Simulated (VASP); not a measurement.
A run of VASP 6.6.1:

File INCAR:

```
ALGO = Normal
EDIFF = 1E-7
ENCUT = 520
GGA = PE
ISIF = 2
ISMEAR = 0
LASPH = True
LCHARG = False
LREAL = False
LWAVE = False
NBANDS = 44
NELM = 80
PREC = Accurate
SIGMA = 0.1
```

The input KPOINTS:

```
k-points
0
Gamma
  12 12 4
```

POSCAR

```
Sn2F
1.0
    3.2746256855      0.0000000000      0.0000000000
   -1.6373128428      2.8359090316      0.0000000000
    0.0000000000      0.0000000000     14.0696872532
Sn F
4 2
Direct
    0.6666666667      0.3333333333      0.8927821659
    0.3333333333      0.6666666667      0.3927821659
    0.6666666667      0.3333333333      0.6072178341
    0.3333333333      0.6666666667      0.1072178341
    0.0000000000      0.0000000000      0.7500000000
    0.0000000000      0.0000000000      0.2500000000
```

Potentials or basis: VASP PAW PBE potentials, release 64 (Sn_d, F).

Command:

```bash
$ cat potpaw_PBE.64/Sn_d/POTCAR potpaw_PBE.64/F/POTCAR > POTCAR
$ mpirun -np 1 vasp_std > vasp.out
```

Hardware: 1 thread of Intel(R) Xeon(R) Processor (Emerald Rapids), with other jobs on the host.

**Question.** Estimate the wall time of this run.

**Answer.** Wall time 6.7 min on 1 thread of Intel(R) Xeon(R) Processor (Emerald Rapids), on a shared host, peak memory 0.4 GiB. Counts: scf iterations 17, k points 57.
